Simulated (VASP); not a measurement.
Here is a VASP 6.6.1 calculation.

INCAR

```
SYSTEM = Fe
  ALGO = Normal
  EDIFF = 1E-6
  ENCUT = 600
  GGA = PE
  GGA_COMPAT = .False.
  ISIF = 2
  ISMEAR = -1
  LASPH = .True.
  LCHARG = .False.
  LMAXMIX = 4
  LNONCOLLINEAR = .True.
  LORBIT = 11
  LREAL = .False.
  LWAVE = .False.
  MAGMOM = 0 0 2 0.684 0 1.879
  NBANDS = 28
  NELM = 200
  PREC = Accurate
  SIGMA = 0.27211386245988
```

Contents of KPOINTS:

```
k-points
0
Gamma
  2 2 2
  0 0 0
```

POSCAR

```
Fe
1.0
    2.8660000000      0.0000000000      0.0000000000
    0.0000000000      2.8660000000      0.0000000000
    0.0000000000      0.0000000000      2.8660000000
Fe
2
Direct
    0.0034891835      0.0000000000      0.0000000000
    0.5200000000      0.5000000000      0.5000000000
```

Potentials or basis: VASP PAW PBE potentials, release 64 (Fe).

Run with:

```bash
$ cat potpaw_PBE.64/Fe/POTCAR > POTCAR
$ mpirun -np 1 vasp_ncl > vasp.out
```

Estimate the band gap on the k mesh.

zero (bands 16 and 17 overlap by 0.44 eV).

Estimate the net moment.

4.66 μB per cell.

What does it give for the pressure?

9.0 GPa.

Predict the largest force.

0.105 eV/Å.

Forces in eV/Å, atoms in the order of the input:
```
Fe   0.105  0.000  0.000
Fe  -0.105  0.000  0.000
```

Caveat: the k points lie up to 1.10 Å⁻¹ apart, too coarse for converged energies, forces and pressures; so wide a smearing shifts energies and pressures.

Timing: the PBE single point behind this (2 atoms in its input) took 46 s (wall time) on one MPI rank of Intel Xeon 8481C. The host was shared with other jobs, which can slow a run.
